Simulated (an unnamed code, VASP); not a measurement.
**YAlC4N4: VASP beside the unnamed code**

```
Y Al C N
1.0
     3.39735   -3.43600    0.66055
     3.39761    3.42969    0.65599
     1.31796    0.00424    7.80767
Y Al C N
1 1 4 4
Direct
  0.63339 0.63354 0.43028
  0.95934 0.95928 0.00934
  0.21001 0.81131 0.81346
  0.77896 0.15758 0.19538
  0.15750 0.77900 0.19547
  0.81139 0.20999 0.81342
  0.34268 0.75702 0.68237
  0.65592 0.19361 0.33896
  0.19376 0.65595 0.33898
  0.75706 0.34273 0.68233
```

Change from the starting cell: cell x1, atoms moved at random (sigma 0.05 Å) and cell strained at random (1.5 %), then relaxed without symmetry.

Alike in both runs: functional PBE; k mesh 4 × 4 × 4; occupations gaussian, width 0.2 eV; no spin polarisation.

The unnamed code relaxed the structure, and its values are those at the end. VASP's run is a single point on that final structure, the one shown.

|  | VASP | unnamed code |
| --- | --- | --- |
| version | VASP 6.6.1 | unnamed code |
| potentials or method | VASP PAW PBE potentials, release 64 (Y_sv, Al, C, N) | scalar-relativistic, plane waves, PAW |
| plane-wave cutoff (eV) | 520 | 420 |
| valence electrons in the cell | 50 | 50 |

```csv
,VASP,unnamed code,unnamed code less VASP
gap on the k mesh at the Fermi level (eV),0.41,0.41,-0.004
least direct gap on the mesh (eV),0.44,0.44,-0.001
pressure (GPa),0.4,0.0,-0.36
rms of the force components (eV/Å),0.182,0.003,-0.1792
```

One of these differences is far larger than is usual between the two programs; its cause wasn't traced.

Noted on VASP's run: the standard files for N, O and F lose accuracy on very short bonds.

Run times:

|  | VASP | unnamed code |
| --- | --- | --- |
| wall time | not given | 6.7 min |
| run on | 1 core | 1 thread |
| processor | virtual AMD Turin | Intel Xeon 6975P-C (Granite Rapids) |
| launch command | `mpirun -np 1 vasp_std > vasp.out` | `dft run input.yaml --threads 1 --pin off --max-ram 2560MiB --backend cpu --events-out ev --progress --plain --runs-dir out` |

Each time is that of a single run on a host shared with other jobs, which can slow it. The unnamed code's time covers its whole relaxation, of 33 steps. The unnamed code was a development build.
